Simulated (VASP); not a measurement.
Write the native input for VASP 6.6.1 that does the following.

```
Task                   : relaxation of cell and atoms
Functional             : PBE
Potentials or basis    : VASP PAW PBE potentials, release 64 (Cd, Hg, O)
Cutoff                 : 600 eV
k mesh                 : 4 × 4 × 4
Occupations            : gaussian, width 0.2 eV
Spin                   : no spin polarisation
Dipole correction      : no
Further INCAR settings : ALGO = Normal; EDIFF = 1e-06; IBRION = 2; EDIFFG = -0.025; NSW = 80; ISIF = 3
```

The structure of Cd3HgO4 lies in POSCAR:

```
Cd3HgO4
1.0
    4.8043382702      0.0675816735     -0.0308693465
    0.0675816735      4.8054602529     -0.0111661502
   -0.0308693465     -0.0111661502      4.6748353412
Cd Hg O
3 1 4
Direct
    0.5079518292      0.0153360913      0.4945047697
    0.4989492989      0.5058939374      0.0179949184
   -0.0049689637      0.4997914659      0.5081385753
   -0.0157629355     -0.0099093667     -0.0204984594
    0.0061203076      0.4831759027     -0.0102183002
    0.5185665160      0.4946087085      0.5014373084
    0.0018871983      0.0095467778      0.5185937031
    0.4872567493      0.0015564831     -0.0099525154
```

These files were run (other wordings do the same):

INCAR

```
SYSTEM = Cd3HgO4
ALGO = Normal
EDIFF = 1E-6
EDIFFG = -0.025
ENCUT = 600
GGA = PE
IBRION = 2
ISIF = 3
ISMEAR = 0
LASPH = .True.
LCHARG = .False.
LREAL = .False.
LWAVE = .False.
NELM = 60
NSW = 80
PREC = Accurate
SIGMA = 0.2
```

KPOINTS

```
k-points
0
Gamma
  4 4 4
  0 0 0
```

Potentials or basis: VASP PAW PBE potentials, release 64 (Cd, Hg, O).

Launch:

```sh
$ cat potpaw_PBE.64/Cd/POTCAR potpaw_PBE.64/Hg/POTCAR potpaw_PBE.64/O/POTCAR > POTCAR
$ mpirun -np 1 vasp_std > vasp.out
```

Results of the run:

```json
{"Relaxed volume": "14.04 Å³/atom", "Relaxed cell": "a = 4.823 Å, b = 4.823 Å, c = 4.828 Å, α = 90.00°, β = 90.03°, γ = 89.95°", "Space group after relaxing (to 0.1 Å)": "Pm-3m (No. 221)", "Energy gained by relaxing": "46.0 meV/atom", "Ionic steps": "14", "Pressure after relaxing": "-0.2 GPa", "Largest force after relaxing": "0.025 eV/Å", "Band gap on the k mesh": "zero (bands 36 and 37 overlap by 1.80 eV)"}
```

Caveat: spin-orbit coupling is left out, which moves the levels of the heavy elements.

Run time: 23 min on 1 thread of Intel(R) Xeon(R) Platinum 8488C (Sapphire Rapids), with other jobs on the host, peak memory 0.39 GiB.
